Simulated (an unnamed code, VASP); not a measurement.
# One calculation of ScSiS4, two programs

```
Sc Si S
1.0
     4.76446    0.00000    0.00000
    -2.38223    4.12614    0.00000
     0.00000    0.00000    7.45766
Sc Si S
1 1 4
Direct
  0.00000 0.00000 0.50000
  0.00000 0.00000 0.00000
  0.33333 0.66667 0.50000
  0.66667 0.33333 0.50000
  0.00000 0.00000 0.23677
  0.00000 0.00000 0.76323
```

Alike in both runs: task relaxation of cell and atoms; functional PBE; k mesh 6 × 6 × 4; occupations gaussian, width 0.1 eV; no spin polarisation.

|  | VASP | unnamed code |
| --- | --- | --- |
| version | VASP 6.6.1 | unnamed code |
| potentials or method | VASP PAW PBE potentials, release 64 (Sc_sv, Si, S), cutoff 600 eV | scalar-relativistic, plane waves, PAW |
| valence electrons in the cell | 39 | 39 |

```tsv
	VASP	unnamed code	unnamed code less VASP
gap on the k mesh at the Fermi level, each at its own relaxed structure (eV)	none	none	-
relaxed volume (Å³/atom)	29.88	29.97	+0.094
relaxed length of the cell vector where the two differ most in proportion (Å)	9.830	9.861	+0.0310
```

A gap of «none» marks a metal or a gap that the smearing closes.

Noted on VASP's run: the volume moved by over 15 %.

Cost of the runs:

|  | VASP | unnamed code |
| --- | --- | --- |
| wall time | not given | 78 s |
| run on | 1 core | 1 thread |
| processor | AMD EPYC 9R45 (Zen 5) | Arm Neoverse V1 |
| launch command | `mpirun -np 1 vasp_std > vasp.out` | `dft run input.yaml --threads 1 --pin off --max-ram 2560MiB --backend cpu --events-out ev --progress --plain --runs-dir out` |

Each run was timed once on a shared host, so it is rough. The unnamed code's time covers its whole relaxation, of 12 steps. The unnamed code was a development build. These times show the scale of the cost.
